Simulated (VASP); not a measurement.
Here is a VASP 6.6.1 calculation.

The input INCAR:

```
PREC = Accurate
ENCUT = 600
EDIFF = 1E-6
ISMEAR = -1
SIGMA = 0.1
LREAL = False
LASPH = True
NELM = 120
ALGO = Normal
ISIF = 2
LWAVE = False
LCHARG = False
GGA = CA
NBANDS = 29
GGA_COMPAT = False
```

Contents of KPOINTS:

```
Automatic mesh
0
Gamma
  6 6 6
```

POSCAR

```
TiHgO3
1.0
    3.6868665961      0.0000000000      0.0000000000
    0.0000000000      3.6868665961      0.0000000000
    0.0000000000      0.0000000000      3.6868665961
Ti Hg O
1 1 3
Direct
    0.5000000000      0.5000000000      0.5000000000
    0.0000000000      0.0000000000      0.0000000000
    0.5000000000      0.5000000000      0.0000000000
    0.5000000000      0.0000000000      0.5000000000
    0.0000000000      0.5000000000      0.5000000000
```

Potentials or basis: VASP PAW LDA potentials, release 64 (Ti_sv, Hg, O).

Command:

```sh
$ cat potpaw_LDA.64/Ti_sv/POTCAR potpaw_LDA.64/Hg/POTCAR potpaw_LDA.64/O/POTCAR > POTCAR
$ mpirun -np 1 vasp_std > vasp.out
```

**Question.** Estimate the pressure.

**Answer.** 31.6 GPa.

**Question.** What does it give for the band gap on the k mesh?

**Answer.** Zero (bands 21 and 22 overlap by 0.70 eV).

Caveat: the cell stands under pressure; spin-orbit coupling is left out, which moves the levels of the heavy elements; semilocal functionals often make such compounds metallic where correlation or magnetic order opens a gap, which also shifts bond lengths.

The LDA single point behind this (5 atoms in its input) took 30 s of wall time on one MPI rank of Intel Xeon (Emerald Rapids). The host was shared with other jobs.
